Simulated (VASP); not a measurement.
# ZnO (P6_3mc) in VASP: single point with PBE

Aim: the single point of ZnO with PBE.

Everything below comes from runs of VASP 6.6.1. Logs are shortened: lines on timing, memory, paths and dates and some standing lists are left out, and cuts for length are marked.

### Step 1. The cell of the first run

Symmetry: P6_3mc, No. 186, hexagonal system. Conventional cell: a = 3.249 Å, b = 3.249 Å, c = 5.206 Å, α = 90.00°, β = 90.00°, γ = 120.00°. Zn (site symmetry 3m) has 4 O at 1.97 to 1.98 Å within 2.6 Å. O (site symmetry 3m) has 4 Zn at 1.97 to 1.98 Å within 2.6 Å.

### Step 2. Single point, PBE

The input, INCAR:

```
ALGO     = Normal         # electronic algorithm
EDIFF    = 1E-6           # SCF threshold, eV
ENCUT    = 600            # plane-wave cutoff, eV
GGA      = PE             # functional
GGA_COMPAT= F            
ISIF     = 2              # what is computed and relaxed
ISMEAR   = 0              # smearing method
LASPH    = T              # aspherical terms in the spheres
LCHARG   = T              # write CHGCAR
LELF     = T              # ELF
LREAL    = F              # projectors in reciprocal space
LVHAR    = T            
LWAVE    = F              # write WAVECAR
NBANDS   = 26             # bands
NELM     = 120            # most SCF steps
PREC     = Accurate       # precision mode
SIGMA    = 0.01           # smearing width, eV
```

The input, KPOINTS:

```
k-points
0
Gamma
  5 5 3
```

The input, POSCAR:

```
ZnO
1.0
    3.2493080000      0.0000000000      0.0000000000
   -1.6246540000      2.8139832700      0.0000000000
    0.0000000000      0.0000000000      5.2057090000
Zn O
2 2
Direct
    0.3333333333      0.6666666667      0.5000000000
    0.6666666667      0.3333333333      0.0000000000
    0.6666666667      0.3333333333      0.3790100000
    0.3333333333      0.6666666667      0.8790100000
```

Potentials or basis: VASP PAW PBE potentials, release 64 (Zn, O).

Command:

```bash
$ cat potpaw_PBE.64/Zn/POTCAR potpaw_PBE.64/O/POTCAR > POTCAR
$ mpirun -np 1 vasp_std > vasp.out
```

OUTCAR:

```text
EDIFF = 1E-6
   ENCUT = 600
   GGA = PE
   ISIF = 2
   ISMEAR = 0
   LASPH = T
   LREAL = F
   NELM = 120
   PREC = Accurate

 ion  position               nearest neighbor table
   1  0.333  0.667  0.500-   4 1.97   3 1.98   3 1.98   3 1.98
   2  0.667  0.333  0.000-   3 1.97   4 1.98   4 1.98   4 1.98
   3  0.667  0.333  0.379-   2 1.97   1 1.98   1 1.98   1 1.98
   4  0.333  0.667  0.879-   1 1.97   2 1.98   2 1.98   2 1.98

  LATTYP: Found a hexagonal cell.
 ALAT       =     3.2493080000
 C/A-ratio  =     1.6020977390

  Lattice vectors:

 A1 = (   3.2493080000,   0.0000000000,   0.0000000000)
 A2 = (  -1.6246540000,   2.8139832700,   0.0000000000)
 A3 = (   0.0000000000,   0.0000000000,   5.2057090000)

Analysis of symmetry for initial positions (statically):
=====================================================================
 Subroutine PRICEL returns:
 Original cell was already a primitive cell.

 Routine SETGRP: Setting up the symmetry group for a
 hexagonal supercell.

 Subroutine GETGRP returns: Found 12 space group operations
 (whereof  6 operations were pure point group operations)
 out of a pool of 24 trial point group operations.

The static configuration has the point symmetry C_3v.
 The point group associated with its full space group is C_6v.

Analysis of symmetry for dynamics (positions and initial velocities):
=====================================================================
 Subroutine PRICEL returns:
 Original cell was already a primitive cell.

 Routine SETGRP: Setting up the symmetry group for a
 hexagonal supercell.

 Subroutine GETGRP returns: Found 12 space group operations
 (whereof  6 operations were pure point group operations)
 out of a pool of 24 trial point group operations.

The dynamic configuration has the point symmetry C_3v.
 The point group associated with its full space group is C_6v.

 Subroutine INISYM returns: Found 12 space group operations
 (whereof  6 operations are pure point group operations),
 and found     1 'primitive' translations

----------------------------------------------------------------------------------------

                                     Primitive cell

  volume of cell :      47.5984

  direct lattice vectors                    reciprocal lattice vectors
     3.249308000  0.000000000  0.000000000     0.307757836  0.177684070  0.000000000
    -1.624654000  2.813983270  0.000000000     0.000000000  0.355368140  0.000000000
     0.000000000  0.000000000  5.205709000     0.000000000  0.000000000  0.192096792

  length of vectors
     3.249308000  3.249307998  5.205709000     0.355368140  0.355368140  0.192096792

  position of ions in fractional coordinates (direct lattice)
     0.333333333  0.666666667  0.500000000
     0.666666667  0.333333333  0.000000000
     0.666666667  0.333333333  0.379010000
     0.333333333  0.666666667  0.879010000

  ion indices of the primitive-cell ions
   primitive index   ion index
                 1           1
                 2           2
                 3           3
                 4           4

----------------------------------------------------------------------------------------

 KPOINTS: k-points

Automatic generation of k-mesh.
 Grid dimensions read from file:
 generate k-points for:    5    5    3

 Generating k-lattice:

  Cartesian coordinates                     Fractional coordinates (reciprocal lattice)
     0.061551567  0.035536814  0.000000000     0.200000000  0.000000000  0.000000000
     0.000000000  0.071073628  0.000000000     0.000000000  0.200000000  0.000000000
     0.000000000  0.000000000  0.064032264     0.000000000  0.000000000  0.333333333

  Length of vectors
     0.071073628  0.071073628  0.064032264

  Shift w.r.t. Gamma in fractional coordinates (k-lattice)
     0.000000000  0.000000000  0.000000000

 Subroutine IBZKPT returns following result:
 ===========================================

 Found     10 irreducible k-points:

 Following reciprocal coordinates:
            Coordinates               Weight
  0.000000  0.000000  0.000000      1.000000
  0.200000  0.000000  0.000000      6.000000
  0.400000  0.000000  0.000000      6.000000
  0.200000  0.200000  0.000000      6.000000
  0.400000  0.200000  0.000000      6.000000
  0.000000  0.000000  0.333333      2.000000
  0.200000  0.000000  0.333333     12.000000
  0.400000  0.000000  0.333333     12.000000
  0.200000  0.200000  0.333333     12.000000
  0.400000  0.200000  0.333333     12.000000
   k-points           NKPTS =     10   k-points in BZ     NKDIM =     10   number of bands    NBANDS=     26
   number of dos      NEDOS =    301   number of ions     NIONS =      4
   total plane-waves  NPLWV =  32928
   dimension x,y,z NGX =    28 NGY =   28 NGZ =   42
   dimension x,y,z NGXF=    56 NGYF=   56 NGZF=   84
   ions per type =               2   2
   NGX,Y,Z   is equivalent  to a cutoff of  14.33, 14.33, 13.41 a.u.
   NGXF,Y,Z  is equivalent  to a cutoff of  28.65, 28.65, 26.83 a.u.
 SYSTEM =  unknown system
   PREC   = accura    normal or accurate (medium, high low for compatibility)
   ISTART =      0    job   : 0-new  1-cont  2-samecut
   ICHARG =      2    charge: 1-file 2-atom 10-const
   ISPIN  =      1    spin polarized calculation?
   LNONCOLLINEAR =      F non collinear calculations
   LSORBIT =      F    spin-orbit coupling
   LASPH  =      T    aspherical Exc in radial PAW
   ENCUT  =  600.0 eV  44.10 Ry    6.64 a.u.   6.49  6.49 10.40*2*pi/ulx,y,z
   NELM   =    120;   NELMIN=  2; NELMDL= -5     # of ELM steps
   EDIFF  = 0.1E-05   stopping-criterion for ELM
   LREAL  =      F    real-space projection
   EDIFFG = 0.1E-04   stopping-criterion for IOM
   NSW    =      0    number of steps for IOM
   IBRION =     -1    ionic relax: 0-MD 1-quasi-New 2-CG
   NFREE  =      0    steps in history (QN), initial steepest desc. (CG)
   ISIF   =      2    stress and relaxation
   ISYM   =      2    0-nonsym 1-usesym 2-fastsym
   POTIM  = 0.5000    time-step for ionic-motion
   TEBEG  =    0.0;   TEEND  =   0.0 temperature during run
   PSTRESS=    0.0 pullay stress
   NELECT =      36.0000    total number of electrons
   NUPDOWN=      -1.0000    fix difference up-down
   EMIN   =  10.00;   EMAX   =-10.00  energy-range for DOS
   EFERMI =   0.00;   METHOD = LEGACY
   ISMEAR =     0;   SIGMA  =   0.01  broadening in eV -4-tet -1-fermi 0-gaus
   EFERMI_NEDOS =   21; number of points for ismear=-14 and -15
   IALGO  =     38    algorithm
   IMIX   =      4    mixing-type and parameters
     AMIX     =   0.40;   BMIX     =  1.00
     AMIX_MAG =   1.60;   BMIX_MAG =  1.00
  volume/ion in A,a.u.               =      11.90        80.30
  Fermi-wavevector in a.u.,A,eV,Ry     =   1.491574  2.818667 30.270160  2.224794
  Thomas-Fermi vector in A             =   2.604212
   LORBIT       =      0    0 simple, 1 ext, 2 COOP (PROOUT), +10 PAW based schemes
   GGA     = PE    functional components
   LHFCALC =     F    Hartree Fock is set to
   AEXX    =    0.0000 exact exchange contribution
   IVDW    =     0    specifies the selected vdW correction
   LEPSILON=     F    determine dielectric tensor
   LRPA    =     F    only Hartree local field effects (RPA)
 non-spin polarized calculation
 Gauss-broadening in eV      SIGMA  =   0.01
  energy-cutoff  :      600.00
  volume of cell :       47.60
 maximum number of plane-waves:      1605
 NGX is ok and might be reduce to    28

 number of electron      36.0000008 magnetization

 Free energy of the ion-electron system (eV)
  ---------------------------------------------------
  ext. energy  EPLUGINS =         0.00000000
  ---------------------------------------------------
  free energy    TOTEN  =       -17.81857913 eV

  energy without entropy =      -17.81857913  energy(sigma->0) =      -17.81857913

 E-fermi :   1.2721     XC(G=0): -10.9093

 val. band max:        1.2048708312   @ k =   0.0000   0.0000   0.0000
 cond. band min:       1.9927761935   @ k =   0.0000   0.0000   0.0000
 fundamental gap:      0.7879053623
 Fermi energy:         1.2720675583

 k-point     1 :       0.0000    0.0000    0.0000
  band No.  band energies     occupation
      1     -16.8834      2.00000
      2     -16.1517      2.00000
      3      -4.4848      2.00000
      4      -4.4848      2.00000
      5      -4.4458      2.00000
      6      -4.4236      2.00000
[... 18 lines left out ...]
     25      15.3289      0.00000
     26      15.3289      0.00000

 k-point     2 :       0.2000    0.0000    0.0000
  band No.  band energies     occupation
      1     -16.6794      2.00000
      2     -16.0686      2.00000
      3      -4.6832      2.00000
      4      -4.3829      2.00000
      5      -4.3760      2.00000
      6      -4.2813      2.00000
[... 18 lines left out ...]
     25      14.9912      0.00000
     26      15.4876      0.00000

 k-point     3 :       0.4000    0.0000    0.0000
  band No.  band energies     occupation
      1     -16.2882      2.00000
      2     -15.9740      2.00000
      3      -4.7745      2.00000
      4      -4.4723      2.00000
      5      -4.2480      2.00000
      6      -3.9698      2.00000
[... 18 lines left out ...]
     25      14.4854      0.00000
     26      15.3425      0.00000

 k-point     4 :       0.2000    0.2000    0.0000
  band No.  band energies     occupation
      1     -16.3766      2.00000
      2     -15.9825      2.00000
      3      -4.6358      2.00000
      4      -4.5031      2.00000
      5      -4.2220      2.00000
      6      -4.1383      2.00000
[... 18 lines left out ...]
     25      13.2347      0.00000
     26      16.2118      0.00000
[... 90 lines left out ...]
      1     -16.2042      2.00000
      2     -16.0467      2.00000
      3      -4.8949      2.00000
      4      -4.7826      2.00000
      5      -4.1502      2.00000
      6      -4.0343      2.00000
[... 18 lines left out ...]
     25      14.6583      0.00000
     26      15.0893      0.00000

 k-point     9 :       0.2000    0.2000    0.3333
  band No.  band energies     occupation
      1     -16.2744      2.00000
      2     -16.0769      2.00000
      3      -4.7812      2.00000
      4      -4.7001      2.00000
      5      -4.2325      2.00000
      6      -4.2180      2.00000
[... 18 lines left out ...]
     25      13.8663      0.00000
     26      15.9090      0.00000

 k-point    10 :       0.4000    0.2000    0.3333
  band No.  band energies     occupation
      1     -16.0835      2.00000
      2     -16.0126      2.00000
      3      -4.6686      2.00000
      4      -4.5698      2.00000
      5      -4.2623      2.00000
      6      -4.0371      2.00000
[... 18 lines left out ...]
     25      15.0546      0.00000
     26      15.7250      0.00000

------------------------ aborting loop because EDIFF is reached ----------------------------------------

  FORCE on cell =-STRESS in cart. coord.  units (eV):
  Direction    XX          YY          ZZ          XY          YZ          ZX
  --------------------------------------------------------------------------------------
  -------------------------------------------------------------------------------------
  Total        1.5598680      1.5598680      2.0607875      0.0000000      0.0000000      0.0000000
  in kB       52.5056623     52.5056622     69.3667762      0.0000000      0.0000000      0.0000000
  external PRESSURE =      58.1260336 kB  Pullay stress =       0.0000000 kB

 VOLUME and BASIS-vectors are now :
 -----------------------------------------------------------------------------
  energy-cutoff  :      600.00
  volume of cell :       47.60
      direct lattice vectors                 reciprocal lattice vectors
     3.249308000  0.000000000  0.000000000     0.307757836  0.177684070  0.000000000
    -1.624654000  2.813983270  0.000000000     0.000000000  0.355368140  0.000000000
     0.000000000  0.000000000  5.205709000     0.000000000  0.000000000  0.192096792

 POSITION                                       TOTAL-FORCE (eV/Angst)
 -----------------------------------------------------------------------------------
     -0.00000      1.87599      2.60285        -0.000000      0.000000     -0.073921
      1.62465      0.93799      0.00000        -0.000000     -0.000000     -0.073921
      1.62465      0.93799      1.97302         0.000000     -0.000000      0.073921
     -0.00000      1.87599      4.57587        -0.000000      0.000000      0.073921
 -----------------------------------------------------------------------------------
    total drift:                                0.000000      0.000000     -0.001365

  FREE ENERGIE OF THE ION-ELECTRON SYSTEM (eV)
  ---------------------------------------------------
  free  energy   TOTEN  =       -17.8185791302 eV

  energy  without entropy=      -17.8185791302  energy(sigma->0) =      -17.81857913
```

Wall time 12 s (1 thread of Intel Xeon 8481C, shared host); peak memory 0.17 GiB.

What came out:

| Quantity | Value |
| --- | --- |
| Free energy | -17.8186 eV |
| Pressure | 5.8 GPa |
| Largest force | 0.074 eV/Å |
| Band gap on the k mesh | 0.79 eV |

Forces in eV/Å, atoms in the order of the input:
```
Zn   0.000  0.000 -0.074
Zn   0.000  0.000 -0.074
O    0.000  0.000  0.074
O    0.000  0.000  0.074
```

Levels at points of the mesh, in eV from the valence-band top:
| k point | band 16 | band 17 | band 18 | band 19 | band 20 | band 21 |
| --- | --- | --- | --- | --- | --- | --- |
| (0.00, 0.00, 0.00) | -0.07 | 0.00 | 0.00 | 0.79 | 5.21 | 8.26 |

Caveat: the k points lie up to 0.45 Å⁻¹ apart; semilocal functionals underestimate gaps, and a narrow one can read as zero. As with any semilocal functional, this PBE gap is likely too small.
